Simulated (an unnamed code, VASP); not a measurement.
**Mn2Al2Cu in VASP and in the unnamed code**

```
CELL_PARAMETERS angstrom
-1.36859 1.36859 8.51894
1.36859 -1.36859 8.51894
1.36859 1.36859 -8.51894
ATOMIC_POSITIONS crystal
Cu 0.99079 0.99079 0.00000
Mn 0.38791 0.38791 0.00000
Mn 0.81335 0.81335 0.00000
Al 0.21755 0.21755 0.00000
Al 0.59040 0.59040 0.00000
```

Alike in both runs: task single point; functional PBEsol; k mesh 11 × 11 × 11; occupations fermi-dirac, width 0.05 eV; collinear spin; fixed moment 10.8 μB.

```csv
,VASP,unnamed code
version,VASP 6.6.1,unnamed code
potentials or method,"VASP PAW PBE potentials, release 64 (Cu, Mn_pv, Al)",unnamed-code PAW
plane-wave cutoff (eV),520,420
valence electrons in the cell,43,55
```

VASP gave:

| Property | Result |
| --- | --- |
| rms of the force components (eV/Å) | 1.934 |
| net moment per atom (μB) | 2.16 |
| size of the moment on the site where the two differ most (μB) | 4.07 |

Estimate the unnamed code's values.

rms of the force components (eV/Å): 1.928; net moment per atom (μB): 2.16; size of the moment on the site where the two differ most (μB): 3.77.

VASP's potentials were made for PBE, not for PBEsol. Site moments also hang on the region over which each program counts them. Atom by atom the forces differ by 0.008 eV/Å (rms over components). VASP's potentials hold 43 valence electrons a cell and the unnamed code's 55, so a difference there can come from the potentials and not from the codes.

Time and hardware:

|  | VASP | unnamed code |
| --- | --- | --- |
| wall time | not given | 46 s |
| run on | 1 core | 2 threads |
| processor | AMD EPYC 9R45 (Zen 5) | Arm Neoverse V2 |
| launch command | `mpirun -np 1 vasp_std > vasp.out` | `dft run input.yaml --threads 2 --pin off --max-ram 5632MiB --backend cpu --events-out ev --progress --plain --runs-dir out` |

Each time is that of a single run on a shared host, so it is rough. A run may also have computed things that aren't shown. The unnamed code was a development build. These times show the scale of the cost.
